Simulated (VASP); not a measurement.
Crystal: MnPt2.

```xyz
3
Lattice="2.8584 0.0000 0.0000 -1.4292 2.4755 0.0000 0.0000 0.0000 6.5325" Properties=species:S:1:pos:R:3 pbc="T T T"
Pt    1.4292    0.8252    2.0656
Pt    0.0000    1.6503    4.4669
Mn    0.0000    0.0000    0.0000
```

```yaml
Program: VASP 6.6.1
Task: relaxation of cell and atoms
Functional: PBEsol
Potentials_or_basis: VASP PAW PBE potentials, release 64 (Pt, Mn_pv)
Cutoff: 600 eV
k_mesh: 11 × 11 × 4
Occupations: fermi-dirac, width 0.05 eV
Spin: collinear spin, ferromagnetic start
Starting_moments: "[0.0, 0.0, 4.0] μB"
```

At the start: pressure -9.3 GPa; volume 15.41 Å³/atom.

How do energy, volume and symmetry change on relaxing?

Over 9 steps the energy falls by 30.0 meV/atom and the volume is 14.53 Å³/atom (-5.7 %); space group P-3m1 (No. 164, to 0.1 Å) before and after; moment 4.16 μB per cell.

Step by step:
```
step  energy change (eV)  largest force (eV/Å)  pressure (GPa)  volume (Å³)
   1              0.0000                0.0395           -9.29        46.22
   2              0.0752                0.1638           16.04        40.49
   3             -0.0774                0.1350           -0.14        43.80
   4             -0.0776                0.1376            0.38        43.69
   5             -0.0886                0.0446            0.25        43.60
   6             -0.0899                0.0020            0.21        43.55
   7             -0.0899                0.0003            0.19        43.55
   8             -0.0898                0.0007           -0.28        43.66
   9             -0.0899                0.0001            0.00        43.60
```

Final structure:
```
Pt Mn
1.0
     2.77260    0.00000    0.00000
    -1.38630    2.40114    0.00000
     0.00000    0.00000    6.54927
Pt Mn
2 1
Direct
  0.66667 0.33333 0.31770
  0.33333 0.66667 0.68230
  0.00000 0.00000 0.00000
```

Caveat: the PAW data sets were made with another functional, which shifts forces and pressure a little.

Time and hardware: the PBEsol cell relaxation behind this (3 atoms in its input) took 11 min of wall time on one MPI rank of Intel Xeon 8259CL. Launch command: `mpirun -np 1 vasp_std > vasp.out`. The host was shared with other jobs.
